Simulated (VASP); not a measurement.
A run of VASP 6.6.1 is set up as follows.

The input INCAR:

```
SYSTEM = Al3Cu
PREC = Accurate
ENCUT = 520
EDIFF = 1E-6
ISMEAR = 0
SIGMA = 0.1
LREAL = .FALSE.
LASPH = .TRUE.
NELM = 80
ALGO = Normal
ISIF = 2
LWAVE = .FALSE.
LCHARG = .FALSE.
GGA = PS
NBANDS = 18
```

KPOINTS

```
Automatic mesh
0
G
  12 12 12
  0 0 0
```

POSCAR

```
Al3Cu
1.0
    4.0179994074      0.0000000000      0.0000000000
    0.0000000000      4.0179994074      0.0000000000
    0.0000000000      0.0000000000      4.0179994074
Al Cu
3 1
Direct
    0.0000000000      0.5000000000      0.5000000000
    0.5000000000      0.0000000000      0.5000000000
    0.5000000000      0.5000000000      0.0000000000
    0.0000000000      0.0000000000      0.0000000000
```

Potentials or basis: VASP PAW PBE potentials, release 64 (Al, Cu).

Launch:

```console
$ cat potpaw_PBE.64/Al/POTCAR potpaw_PBE.64/Cu/POTCAR > POTCAR
$ mpirun -np 1 vasp_std > vasp.out
```

Question: Predict the band gap on the k mesh.

Answer: Zero (bands 10 and 11 overlap by 4.15 eV).

Question: Estimate the pressure.

Answer: -7.7 GPa.

Caveat: the cell stands under tension; the PAW data sets were made with another functional, which shifts forces and pressure a little.

Time and hardware: the PBEsol single point behind this (4 atoms in its input) took 81 s of wall time on one MPI rank of Intel Xeon Platinum 8375C (Ice Lake). The host was shared with other jobs.
